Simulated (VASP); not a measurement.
# GaAs (P1) in VASP: single point with PBE

Aim: the single point of GaAs with PBE.

Everything below comes from runs of VASP 6.6.1. Logs are shortened: lines on timing, memory, paths and dates and some standing lists are left out, and cuts for length are marked.

## 1. The cell of the first run

The typed cell holds 8 atoms: a = 8.132 Å, b = 8.132 Å, c = 4.066 Å, α = 60.00°, β = 60.00°, γ = 60.00°.

## 2. Single point, PBE

Input file INCAR:

```
SYSTEM = GaAs
ALGO = Normal ; EDIFF = 1E-6
ENCUT = 500 ; GGA = PE
GGA_COMPAT = .False. ; ISIF = 2
ISMEAR = -1 ; LASPH = .True.
LCHARG = .False. ; LREAL = .False.
LWAVE = .False. ; NBANDS = 46
NELM = 120 ; PREC = Accurate
SIGMA = 0.1
```

Input file KPOINTS:

```
k-points
0
Gamma
  3 3 6
  0 0 0
```

Input file POSCAR:

```
GaAs
1.0
    0.0000000000      5.7501820000      5.7501820000
    5.7501820000      0.0000000000      5.7501820000
    2.8750910000      2.8750910000      0.0000000000
Ga As
4 4
Direct
    0.0115010000     -0.0032600000      0.0038850000
   -0.0020400000      0.4963040000     -0.0105720000
    0.4955400000      0.0020760000     -0.0053860000
    0.4963440000      0.5013200000      0.0022620000
    0.1257210000      0.1291080000      0.2362060000
    0.1208490000      0.6224790000      0.2471790000
    0.6092700000      0.1308570000      0.2461450000
    0.6252600000      0.6207970000      0.2518850000
```

Potentials or basis: VASP PAW PBE potentials, release 64 (Ga_d, As).

The run is started by

```sh
> cat potpaw_PBE.64/Ga_d/POTCAR potpaw_PBE.64/As/POTCAR > POTCAR
> mpirun -np 1 vasp_std > vasp.out
```

OUTCAR:

```text
SYSTEM = GaAs
   EDIFF = 1E-6
   ENCUT = 500
   GGA = PE
   ISIF = 2
   ISMEAR = -1
   LASPH = .True.
   LREAL = .False.
   NELM = 120
   PREC = Accurate

 ion  position               nearest neighbor table
   1  0.012  0.997  0.004-   5 2.41   6 2.49   5 2.55   7 2.67
   2  0.998  0.496  0.989-   5 2.44   6 2.46   8 2.48   6 2.51
   3  0.496  0.002  0.995-   7 2.45   5 2.46   7 2.49   8 2.53
   4  0.496  0.501  0.002-   7 2.46   8 2.48   8 2.49   6 2.49
   5  0.126  0.129  0.236-   1 2.41   2 2.44   3 2.46   1 2.55
   6  0.121  0.622  0.247-   2 2.46   1 2.49   4 2.49   2 2.51
   7  0.609  0.131  0.246-   3 2.45   4 2.46   3 2.49   1 2.67
   8  0.625  0.621  0.252-   2 2.48   4 2.48   4 2.49   3 2.53

  LATTYP: Found a base centered orthorhombic cell.
 ALAT       =     8.1319853705
 B/A-ratio  =     1.4142135624
 C/A-ratio  =     0.5000000000

  Lattice vectors:

 A1 = (  -2.8750910000,   2.8750910000,  -5.7501820000)
 A2 = (  -2.8750910000,   2.8750910000,   5.7501820000)
 A3 = (   2.8750910000,   2.8750910000,   0.0000000000)

Analysis of symmetry for initial positions (statically):
=====================================================================
 Subroutine PRICEL returns:
 Original cell was already a primitive cell.

 Routine SETGRP: Setting up the symmetry group for a
 base centered orthorhombic supercell.

 Subroutine GETGRP returns: Found  1 space group operations
 (whereof  1 operations were pure point group operations)
 out of a pool of  8 trial point group operations.

The static configuration has the point symmetry C_1 .

Analysis of symmetry for dynamics (positions and initial velocities):
=====================================================================
 Subroutine PRICEL returns:
 Original cell was already a primitive cell.

 Routine SETGRP: Setting up the symmetry group for a
 base centered orthorhombic supercell.

 Subroutine GETGRP returns: Found  1 space group operations
 (whereof  1 operations were pure point group operations)
 out of a pool of  8 trial point group operations.

The dynamic configuration has the point symmetry C_1 .

 Subroutine INISYM returns: Found  1 space group operations
 (whereof  1 operations are pure point group operations),
 and found     1 'primitive' translations

----------------------------------------------------------------------------------------

                                     Primitive cell

  volume of cell :     190.1274

  direct lattice vectors                    reciprocal lattice vectors
     0.000000000  5.750182000  5.750182000    -0.086953769  0.086953769  0.086953769
     5.750182000  0.000000000  5.750182000     0.086953769 -0.086953769  0.086953769
     2.875091000  2.875091000  0.000000000     0.173907539  0.173907539 -0.173907539

  length of vectors
     8.131985371  8.131985371  4.065992685     0.150608347  0.150608347  0.301216693

  position of ions in fractional coordinates (direct lattice)
     0.011501000  0.996740000  0.003885000
     0.997960000  0.496304000  0.989428000
     0.495540000  0.002076000  0.994614000
     0.496344000  0.501320000  0.002262000
     0.125721000  0.129108000  0.236206000
     0.120849000  0.622479000  0.247179000
     0.609270000  0.130857000  0.246145000
     0.625260000  0.620797000  0.251885000

  ion indices of the primitive-cell ions
   primitive index   ion index
                 1           1
                 2           2
                 3           3
                 4           4
                 5           5
                 6           6
                 7           7
                 8           8

----------------------------------------------------------------------------------------

 KPOINTS: k-points

Automatic generation of k-mesh.
 Grid dimensions read from file:
 generate k-points for:    3    3    6

 Generating k-lattice:

  Cartesian coordinates                     Fractional coordinates (reciprocal lattice)
    -0.028984590  0.028984590  0.028984590     0.333333333  0.000000000  0.000000000
     0.028984590 -0.028984590  0.028984590     0.000000000  0.333333333  0.000000000
     0.028984590  0.028984590 -0.028984590     0.000000000  0.000000000  0.166666667

  Length of vectors
     0.050202782  0.050202782  0.050202782

  Shift w.r.t. Gamma in fractional coordinates (k-lattice)
     0.000000000  0.000000000  0.000000000

 Subroutine IBZKPT returns following result:
 ===========================================

 Found     28 irreducible k-points:

 Following reciprocal coordinates:
            Coordinates               Weight
  0.000000  0.000000  0.000000      1.000000
  0.333333  0.000000  0.000000      2.000000
  0.000000 -0.333333  0.000000      2.000000
  0.333333  0.333333  0.000000      2.000000
 -0.333333  0.333333  0.000000      2.000000
  0.000000  0.000000  0.166667      2.000000
[... 16 lines left out ...]
  0.333333  0.333333  0.333333      2.000000
  0.000000  0.000000  0.500000      1.000000
 [... further k-points ...]
   k-points           NKPTS =     28   k-points in BZ     NKDIM =     28   number of bands    NBANDS=     46
   number of dos      NEDOS =    301   number of ions     NIONS =      8
   total plane-waves  NPLWV = 108000
   dimension x,y,z NGX =    60 NGY =   60 NGZ =   30
   dimension x,y,z NGXF=   120 NGYF=  120 NGZF=   60
   ions per type =               4   4
   NGX,Y,Z   is equivalent  to a cutoff of  12.27, 12.27, 12.27 a.u.
   NGXF,Y,Z  is equivalent  to a cutoff of  24.53, 24.53, 24.53 a.u.
 SYSTEM =  GaAs
   PREC   = accura    normal or accurate (medium, high low for compatibility)
   ISTART =      0    job   : 0-new  1-cont  2-samecut
   ICHARG =      2    charge: 1-file 2-atom 10-const
   ISPIN  =      1    spin polarized calculation?
   LNONCOLLINEAR =      F non collinear calculations
   LSORBIT =      F    spin-orbit coupling
   LASPH  =      T    aspherical Exc in radial PAW
   ENCUT  =  500.0 eV  36.75 Ry    6.06 a.u.  14.83 14.83  7.41*2*pi/ulx,y,z
   NELM   =    120;   NELMIN=  2; NELMDL= -5     # of ELM steps
   EDIFF  = 0.1E-05   stopping-criterion for ELM
   LREAL  =      F    real-space projection
   EDIFFG = 0.1E-04   stopping-criterion for IOM
   NSW    =      0    number of steps for IOM
   IBRION =     -1    ionic relax: 0-MD 1-quasi-New 2-CG
   NFREE  =      0    steps in history (QN), initial steepest desc. (CG)
   ISIF   =      2    stress and relaxation
   ISYM   =      2    0-nonsym 1-usesym 2-fastsym
   POTIM  = 0.5000    time-step for ionic-motion
   TEBEG  =    0.0;   TEEND  =   0.0 temperature during run
   PSTRESS=    0.0 pullay stress
   NELECT =      72.0000    total number of electrons
   NUPDOWN=      -1.0000    fix difference up-down
   EMIN   =  10.00;   EMAX   =-10.00  energy-range for DOS
   EFERMI =   0.00;   METHOD = LEGACY
   ISMEAR =    -1;   SIGMA  =   0.10  broadening in eV -4-tet -1-fermi 0-gaus
   EFERMI_NEDOS =   21; number of points for ismear=-14 and -15
   IALGO  =     38    algorithm
   IMIX   =      4    mixing-type and parameters
     AMIX     =   0.40;   BMIX     =  1.00
     AMIX_MAG =   1.60;   BMIX_MAG =  1.00
  volume/ion in A,a.u.               =      23.77       160.38
  Fermi-wavevector in a.u.,A,eV,Ry     =   1.184415  2.238221 19.086797  1.402840
  Thomas-Fermi vector in A             =   2.320630
   LORBIT       =      0    0 simple, 1 ext, 2 COOP (PROOUT), +10 PAW based schemes
   GGA     = PE    functional components
   LHFCALC =     F    Hartree Fock is set to
   AEXX    =    0.0000 exact exchange contribution
   IVDW    =     0    specifies the selected vdW correction
   LEPSILON=     F    determine dielectric tensor
   LRPA    =     F    only Hartree local field effects (RPA)
 non-spin polarized calculation
  energy-cutoff  :      500.00
  volume of cell :      190.13
 maximum number of plane-waves:      4868
   NGX = 29   NGY = 29   NGZ = 15

 number of electron      72.0000011 magnetization

 Free energy of the ion-electron system (eV)
  ---------------------------------------------------
  ext. energy  EPLUGINS =         0.00000000
  ---------------------------------------------------
  free energy    TOTEN  =       -32.85281941 eV

  energy without entropy =      -32.84277513  energy(sigma->0) =      -32.84779727

 E-fermi :   3.6737     XC(G=0):  -9.3567

 val. band max:        3.6247829737   @ k =   0.0000   0.0000   0.0000
 cond. band min:       4.2450378982   @ k =   0.0000   0.0000   0.0000
 fundamental gap:      0.6202549245
 Fermi energy:         3.6736544527

 k-point     1 :       0.0000    0.0000    0.0000
  band No.  band energies     occupation
      1     -11.3994      2.00000
      2     -11.3717      2.00000
      3     -11.3205      2.00000
      4     -11.3141      2.00000
      5     -11.2908      2.00000
      6     -11.2780      2.00000
[... 38 lines left out ...]
     45       7.9332      0.00000
     46       7.9964      0.00000

 k-point     2 :       0.3333    0.0000    0.0000
  band No.  band energies     occupation
      1     -11.3965      2.00000
      2     -11.3672      2.00000
      3     -11.3196      2.00000
      4     -11.3062      2.00000
      5     -11.2920      2.00000
      6     -11.2773      2.00000
[... 38 lines left out ...]
     45       7.9941      0.00000
     46       8.0258      0.00000

 k-point     3 :       0.0000   -0.3333    0.0000
  band No.  band energies     occupation
      1     -11.3925      2.00000
      2     -11.3715      2.00000
      3     -11.3197      2.00000
      4     -11.3153      2.00000
      5     -11.2861      2.00000
      6     -11.2769      2.00000
[... 38 lines left out ...]
     45       8.0250      0.00000
     46       8.0453      0.00000

 k-point     4 :       0.3333    0.3333    0.0000
  band No.  band energies     occupation
      1     -11.3914      2.00000
      2     -11.3698      2.00000
      3     -11.3192      2.00000
      4     -11.3131      2.00000
      5     -11.2907      2.00000
      6     -11.2779      2.00000
[... 920 lines left out ...]
     45       8.6618      0.00000
     46       8.8688      0.00000

 k-point    23 :       0.3333    0.3333    0.3333
  band No.  band energies     occupation
      1     -11.3932      2.00000
      2     -11.3796      2.00000
      3     -11.3466      2.00000
      4     -11.3007      2.00000
      5     -11.2908      2.00000
      6     -11.2762      2.00000
[... 38 lines left out ...]
     45       8.9641      0.00000
     46       9.1734      0.00000

 k-point    24 :       0.0000    0.0000    0.5000
  band No.  band energies     occupation
      1     -11.3983      2.00000
      2     -11.3941      2.00000
      3     -11.3506      2.00000
      4     -11.3080      2.00000
      5     -11.2930      2.00000
      6     -11.2809      2.00000
[... 38 lines left out ...]
     45       8.1559      0.00000
     46       8.3503      0.00000

 [... further k-points ...]
[... 5 lines left out ...]
  --------------------------------------------------------------------------------------
  -------------------------------------------------------------------------------------
  Total        0.5586588      0.3980324      0.4869880      0.3110267      0.1287866      0.6977389
  in kB        4.7077395      3.3541639      4.1037797      2.6209785      1.0852666      5.8797489
  external PRESSURE =       4.0552277 kB  Pullay stress =       0.0000000 kB

 VOLUME and BASIS-vectors are now :
 -----------------------------------------------------------------------------
  energy-cutoff  :      500.00
  volume of cell :      190.13
      direct lattice vectors                 reciprocal lattice vectors
     0.000000000  5.750182000  5.750182000    -0.086953769  0.086953769  0.086953769
     5.750182000  0.000000000  5.750182000     0.086953769 -0.086953769  0.086953769
     2.875091000  2.875091000  0.000000000     0.173907539  0.173907539 -0.173907539

 POSITION                                       TOTAL-FORCE (eV/Angst)
 -----------------------------------------------------------------------------------
      5.74261      0.07730      5.79757        -0.032966     -0.974147     -0.671551
      5.69853      8.58315      8.59229         0.297220     -0.053416      0.231005
      2.87154      5.70905      2.86138        -0.370628      0.043807     -0.014100
      2.88918      2.86057      5.73675        -0.017355     -0.067766     -0.063544
      1.42151      1.40203      1.46531         0.346928      0.578400     -0.332376
      4.29003      1.40557      4.27427        -0.065579     -0.120659      0.204564
      1.46014      4.21110      4.25586        -0.401867      0.835919      0.557697
      4.29389      4.31955      7.16505         0.244248     -0.242137      0.088305
 -----------------------------------------------------------------------------------
    total drift:                                0.000392     -0.000206     -0.000272

  FREE ENERGIE OF THE ION-ELECTRON SYSTEM (eV)
  ---------------------------------------------------
  free  energy   TOTEN  =       -32.8528194145 eV

  energy  without entropy=      -32.8427751324  energy(sigma->0) =      -32.84779727
```

Run time: 3.1 min. Hardware: 1 thread of Intel Xeon Platinum 8559C (Emerald Rapids), shared host; peak memory 0.4 GiB.

Results:

```
Free energy   : -32.8528 eV
Pressure      : 0.4 GPa
Largest force : 1.184 eV/Å
```

Forces on the atoms (eV/Å):
```
Ga  -0.033 -0.974 -0.672
Ga   0.297 -0.053  0.231
Ga  -0.371  0.044 -0.014
Ga  -0.017 -0.068 -0.064
As   0.347  0.578 -0.332
As  -0.066 -0.121  0.205
As  -0.402  0.836  0.558
As   0.244 -0.242  0.088
```

Stress tensor (GPa, compression positive):
```
0.47 0.26 0.59
0.26 0.34 0.11
0.59 0.11 0.41
```

Caveat: forces of over 1 eV/Å act on the atoms, so gaps and moduli don't describe the material at rest.
